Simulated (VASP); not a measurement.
# Mo3N in VASP: single point with PBE

Aim: the single point of Mo3N with PBE.

All numbers are computed with VASP 6.6.1; they aren't measurements. Logs are shortened: lines on timing, memory, paths and dates and some standing lists are left out, and cuts for length are marked.

## (1) The cell of the first run

The cell holds a slab with vacuum, 8 atoms: a = 4.470 Å, b = 4.470 Å, c = 20.860 Å, α = 90.00°, β = 90.00°, γ = 120.00°.

## (2) Single point, PBE

The input, INCAR:

```
PREC = Accurate ; ENCUT = 1000
EDIFF = 1E-6 ; ISMEAR = 0
SIGMA = 0.1 ; LREAL = F
LASPH = T ; NELM = 120
ALGO = Normal ; ISIF = 2
LWAVE = F ; LCHARG = T
LDIPOL = T ; IDIPOL = 3
DIPOL = 0.5 0.5 0.378 ; GGA = PE
LELF = T ; LVHAR = T
LVACPOTAV = T ; NBANDS = 57
GGA_COMPAT = F ; NELMDL = -8
```

The input, KPOINTS:

```
regular mesh
0
Gamma
  6 6 1
```

The input, POSCAR:

```
Mo3N
1.0
    4.4695765303      0.0000000000      0.0000000000
   -2.2347882651      3.8707668194      0.0000000000
    0.0000000000      0.0000000000     20.8595667262
Mo N
6 2
Direct
    0.6666666667      0.3333333333      0.1917585371
    0.3333333333      0.6666666667      0.2354961900
    0.0000000000      0.0000000000      0.2792338429
    0.6666666667      0.3333333333      0.3191171057
    0.3333333333      0.6666666667      0.3580407041
    0.0000000000      0.0000000000      0.3959606081
    0.6666666667      0.3333333333      0.5964600487
    0.6666666667      0.3333333333      0.6493092959
```

Potentials or basis: VASP PAW PBE potentials, release 64 (Mo_sv, N_h).

Run with:

```
> cat potpaw_PBE.64/Mo_sv/POTCAR potpaw_PBE.64/N_h/POTCAR > POTCAR
> mpirun -np 1 vasp_std > vasp.out
```

OUTCAR:

```text
PREC = Accurate
   ENCUT = 1000
   EDIFF = 1E-6
   ISMEAR = 0
   LREAL = F
   LASPH = T
   NELM = 120
   ISIF = 2
   GGA = PE
   NELMDL = -8

 ion  position               nearest neighbor table
   1  0.667  0.333  0.192-   4 2.66   2 2.74   2 2.74   2 2.74   3 3.16   3 3.16   3 3.16
   2  0.333  0.667  0.235-   5 2.56   3 2.74   1 2.74   1 2.74   3 2.74   3 2.74   1 2.74   4 3.11
                             4 3.11   4 3.11
   3  0.000  0.000  0.279-   6 2.43   4 2.71   4 2.71   4 2.71   2 2.74   2 2.74   2 2.74   5 3.06
                             5 3.06   5 3.06   1 3.16   1 3.16   1 3.16
   4  0.667  0.333  0.319-   1 2.66   5 2.71   5 2.71   5 2.71   3 2.71   3 2.71   3 2.71   6 3.04
                             6 3.04   6 3.04   2 3.11   2 3.11   2 3.11
   5  0.333  0.667  0.358-   2 2.56   6 2.70   6 2.70   6 2.70   4 2.71   4 2.71   4 2.71   3 3.06
                             3 3.06   3 3.06
   6  0.000  0.000  0.396-   3 2.43   5 2.70   5 2.70   5 2.70   4 3.04   4 3.04   4 3.04
   7  0.667  0.333  0.596-   8 1.10
   8  0.667  0.333  0.649-   7 1.10

  LATTYP: Found a hexagonal cell.
 ALAT       =     4.4695765303
 C/A-ratio  =     4.6670118712

  Lattice vectors:

 A1 = (   4.4695765303,   0.0000000000,   0.0000000000)
 A2 = (  -2.2347882651,   3.8707668194,   0.0000000000)
 A3 = (   0.0000000000,   0.0000000000,  20.8595667262)

Analysis of symmetry for initial positions (statically):
=====================================================================
 Subroutine PRICEL returns:
 Original cell was already a primitive cell.

 Routine SETGRP: Setting up the symmetry group for a
 hexagonal supercell.

 Subroutine GETGRP returns: Found  6 space group operations
 (whereof  6 operations were pure point group operations)
 out of a pool of 24 trial point group operations.

The static configuration has the point symmetry C_3v.

Analysis of symmetry for dynamics (positions and initial velocities):
=====================================================================
 Subroutine PRICEL returns:
 Original cell was already a primitive cell.

 Routine SETGRP: Setting up the symmetry group for a
 hexagonal supercell.

 Subroutine GETGRP returns: Found  6 space group operations
 (whereof  6 operations were pure point group operations)
 out of a pool of 24 trial point group operations.

The dynamic configuration has the point symmetry C_3v.

 Subroutine INISYM returns: Found  6 space group operations
 (whereof  6 operations are pure point group operations),
 and found     1 'primitive' translations

----------------------------------------------------------------------------------------

                                     Primitive cell

  volume of cell :     360.8849

  direct lattice vectors                    reciprocal lattice vectors
     4.469576530  0.000000000  0.000000000     0.223734842  0.129173371  0.000000000
    -2.234788265  3.870766819  0.000000000     0.000000000  0.258346743  0.000000000
     0.000000000  0.000000000 20.859566726     0.000000000  0.000000000  0.047939634

  length of vectors
     4.469576530  4.469576530 20.859566726     0.258346743  0.258346743  0.047939634

  position of ions in fractional coordinates (direct lattice)
     0.666666667  0.333333333  0.191758537
     0.333333333  0.666666667  0.235496190
     0.000000000  0.000000000  0.279233843
     0.666666667  0.333333333  0.319117106
     0.333333333  0.666666667  0.358040704
     0.000000000  0.000000000  0.395960608
     0.666666667  0.333333333  0.596460049
     0.666666667  0.333333333  0.649309296

  ion indices of the primitive-cell ions
   primitive index   ion index
                 1           1
                 2           2
                 3           3
                 4           4
                 5           5
                 6           6
                 7           7
                 8           8

----------------------------------------------------------------------------------------

 KPOINTS: regular mesh

Automatic generation of k-mesh.
 Grid dimensions read from file:
 generate k-points for:    6    6    1

 Generating k-lattice:

  Cartesian coordinates                     Fractional coordinates (reciprocal lattice)
     0.037289140  0.021528895  0.000000000     0.166666667  0.000000000  0.000000000
     0.000000000  0.043057790  0.000000000     0.000000000  0.166666667  0.000000000
     0.000000000  0.000000000  0.047939634     0.000000000  0.000000000  1.000000000

  Length of vectors
     0.043057790  0.043057790  0.047939634

  Shift w.r.t. Gamma in fractional coordinates (k-lattice)
     0.000000000  0.000000000  0.000000000

 Subroutine IBZKPT returns following result:
 ===========================================

 Found      7 irreducible k-points:

 Following reciprocal coordinates:
            Coordinates               Weight
  0.000000  0.000000  0.000000      1.000000
  0.166667 -0.000000  0.000000      6.000000
  0.333333  0.000000  0.000000      6.000000
  0.500000  0.000000  0.000000      3.000000
  0.166667  0.166667  0.000000      6.000000
  0.333333  0.166667  0.000000     12.000000
  0.333333  0.333333  0.000000      2.000000
   k-points           NKPTS =      7   k-points in BZ     NKDIM =      7   number of bands    NBANDS=     57
   number of dos      NEDOS =    301   number of ions     NIONS =      8
   total plane-waves  NPLWV = 497664
   dimension x,y,z NGX =    48 NGY =   48 NGZ =  216
   dimension x,y,z NGXF=    96 NGYF=   96 NGZF=  432
   ions per type =               6   2
   NGX,Y,Z   is equivalent  to a cutoff of  17.85, 17.85, 17.21 a.u.
   NGXF,Y,Z  is equivalent  to a cutoff of  35.71, 35.71, 34.43 a.u.
 SYSTEM =  unknown system
   PREC   = accura    normal or accurate (medium, high low for compatibility)
   ISTART =      0    job   : 0-new  1-cont  2-samecut
   ICHARG =      2    charge: 1-file 2-atom 10-const
   ISPIN  =      1    spin polarized calculation?
   LNONCOLLINEAR =      F non collinear calculations
   LSORBIT =      F    spin-orbit coupling
   LASPH  =      T    aspherical Exc in radial PAW
   ENCUT  = 1000.0 eV  73.50 Ry    8.57 a.u.  11.52 11.52 53.79*2*pi/ulx,y,z
   NELM   =    120;   NELMIN=  2; NELMDL= -8     # of ELM steps
   EDIFF  = 0.1E-05   stopping-criterion for ELM
   LREAL  =      F    real-space projection
   EDIFFG = 0.1E-04   stopping-criterion for IOM
   NSW    =      0    number of steps for IOM
   IBRION =     -1    ionic relax: 0-MD 1-quasi-New 2-CG
   NFREE  =      0    steps in history (QN), initial steepest desc. (CG)
   ISIF   =      2    stress and relaxation
   ISYM   =      2    0-nonsym 1-usesym 2-fastsym
   POTIM  = 0.5000    time-step for ionic-motion
   TEBEG  =    0.0;   TEEND  =   0.0 temperature during run
   PSTRESS=    0.0 pullay stress
   NELECT =      94.0000    total number of electrons
   NUPDOWN=      -1.0000    fix difference up-down
   EMIN   =  10.00;   EMAX   =-10.00  energy-range for DOS
   EFERMI =   0.00;   METHOD = LEGACY
   ISMEAR =     0;   SIGMA  =   0.10  broadening in eV -4-tet -1-fermi 0-gaus
   EFERMI_NEDOS =   21; number of points for ismear=-14 and -15
   IALGO  =     38    algorithm
   IMIX   =      4    mixing-type and parameters
     AMIX     =   0.40;   BMIX     =  1.00
     AMIX_MAG =   1.60;   BMIX_MAG =  1.00
  volume/ion in A,a.u.               =      45.11       304.42
  Fermi-wavevector in a.u.,A,eV,Ry     =   1.045509  1.975726 14.872388  1.093090
  Thomas-Fermi vector in A             =   2.180308
   LORBIT       =      0    0 simple, 1 ext, 2 COOP (PROOUT), +10 PAW based schemes
   GGA     = PE    functional components
   LHFCALC =     F    Hartree Fock is set to
   AEXX    =    0.0000 exact exchange contribution
   IVDW    =     0    specifies the selected vdW correction
   LEPSILON=     F    determine dielectric tensor
   LRPA    =     F    only Hartree local field effects (RPA)
 non-spin polarized calculation
 Gauss-broadening in eV      SIGMA  =   0.10
  energy-cutoff  :     1000.00
  volume of cell :      360.88
 maximum number of plane-waves:     25974
 NGX is ok and might be reduce to    48

 dipolmoment           0.000000      0.000000     -0.010069 electrons x Angstroem

 number of electron      93.9999999 magnetization

 dipolmoment           0.000000      0.000000      0.023924 electrons x Angstroem

 Free energy of the ion-electron system (eV)
  ---------------------------------------------------
  ext. energy  EPLUGINS =         0.00000000
  ---------------------------------------------------
  free energy    TOTEN  =       -75.54266546 eV

  energy without entropy =      -75.48958652  energy(sigma->0) =      -75.51612599

 E-fermi :   1.0382     XC(G=0):  -5.5157

 val. band max:        1.0303594425   @ k =   0.1667   0.1667   0.0000
 cond. band min:       1.0497519568   @ k =   0.3333   0.0000   0.0000
 fundamental gap:      0.0193925143
 Fermi energy:         1.0381642394

 k-point     1 :       0.0000    0.0000    0.0000
  band No.  band energies     occupation
      1     -60.1186      2.00000
      2     -59.8898      2.00000
      3     -59.8403      2.00000
      4     -59.8073      2.00000
      5     -59.6670      2.00000
      6     -59.5972      2.00000
[... 49 lines left out ...]
     56       2.8645      0.00000
     57       3.1239      0.00000

 k-point     2 :       0.1667   -0.0000    0.0000
  band No.  band energies     occupation
      1     -60.0974      2.00000
      2     -59.8897      2.00000
      3     -59.8478      2.00000
      4     -59.8062      2.00000
      5     -59.6726      2.00000
      6     -59.6076      2.00000
[... 49 lines left out ...]
     56       2.8188      0.00000
     57       3.0383      0.00000
[... 238 lines left out ...]
     56       2.6874      0.00000
     57       2.7542      0.00000

 k-point     7 :       0.3333    0.3333    0.0000
  band No.  band energies     occupation
      1     -59.9518      2.00000
      2     -59.9515      2.00000
      3     -59.8969      2.00000
      4     -59.7766      2.00000
      5     -59.6998      2.00000
      6     -59.6486      2.00000
[... 49 lines left out ...]
     56       2.5822      0.00000
     57       2.6622      0.00000

------------------------ aborting loop because EDIFF is reached ----------------------------------------

  FORCE on cell =-STRESS in cart. coord.  units (eV):
  Direction    XX          YY          ZZ          XY          YZ          ZX
  --------------------------------------------------------------------------------------
  -------------------------------------------------------------------------------------
  Total       -5.5818863     -5.5818863     -1.7515240     -0.0000000      0.0000000     -0.0000000
  in kB      -24.7812324    -24.7812324     -7.7760313     -0.0000000      0.0000000     -0.0000000
  external PRESSURE =     -19.1128320 kB  Pullay stress =       0.0000000 kB

 VOLUME and BASIS-vectors are now :
 -----------------------------------------------------------------------------
  energy-cutoff  :     1000.00
  volume of cell :      360.88
      direct lattice vectors                 reciprocal lattice vectors
     4.469576530  0.000000000  0.000000000     0.223734842  0.129173371  0.000000000
    -2.234788265  3.870766819  0.000000000     0.000000000  0.258346743  0.000000000
     0.000000000  0.000000000 20.859566726     0.000000000  0.000000000  0.047939634

 POSITION                                       TOTAL-FORCE (eV/Angst)
 -----------------------------------------------------------------------------------
      2.23479      1.29026      4.00000         0.000000     -0.000000      1.440071
     -0.00000      2.58051      4.91235         0.000000      0.000000     -0.261435
      0.00000      0.00000      5.82470        -0.000000      0.000000     -1.373133
      2.23479      1.29026      6.65664        -0.000000      0.000000     -0.084680
     -0.00000      2.58051      7.46857         0.000000     -0.000000      0.085564
      0.00000      0.00000      8.25957        -0.000000      0.000000      0.190179
      2.23479      1.29026     12.44190        -0.000000      0.000000     -0.079399
      2.23479      1.29026     13.54431         0.000000     -0.000000      0.082834
 -----------------------------------------------------------------------------------
    total drift:                               -0.000001      0.000000      0.000580

  FREE ENERGIE OF THE ION-ELECTRON SYSTEM (eV)
  ---------------------------------------------------
  free  energy   TOTEN  =       -75.5426654583 eV

  energy  without entropy=      -75.4895865237  energy(sigma->0) =      -75.51612599

 vacuum level on the upper side and lower side of the slab         4.928         4.677
```

It took 26 min on 1 thread of AMD EPYC 7R43 (Zen 3), shared host; peak memory 1 GiB.

What came out:

| Item | Value |
| --- | --- |
| Free energy | -75.5427 eV |
| Largest force | 1.440 eV/Å |
| Band gap on the k mesh | zero (bands 47 and 48 overlap by 0.11 eV) |

Forces on the atoms (eV/Å):
```
Mo   0.000  0.000  1.440
Mo   0.000  0.000 -0.261
Mo   0.000  0.000 -1.373
Mo   0.000  0.000 -0.085
Mo   0.000  0.000  0.086
Mo   0.000  0.000  0.190
N    0.000  0.000 -0.079
N    0.000  0.000  0.083
```

Levels at points of the mesh, in eV from the Fermi level:
| k point | band 45 | band 46 | band 47 | band 48 | band 49 | band 50 |
| --- | --- | --- | --- | --- | --- | --- |
| (0.00, 0.00, 0.00) | -1.21 | -1.21 | -1.00 | -0.07 | 1.14 | 1.14 |
| (0.50, 0.00, 0.00) | -0.65 | -0.36 | 0.03 | 0.06 | 0.21 | 0.70 |
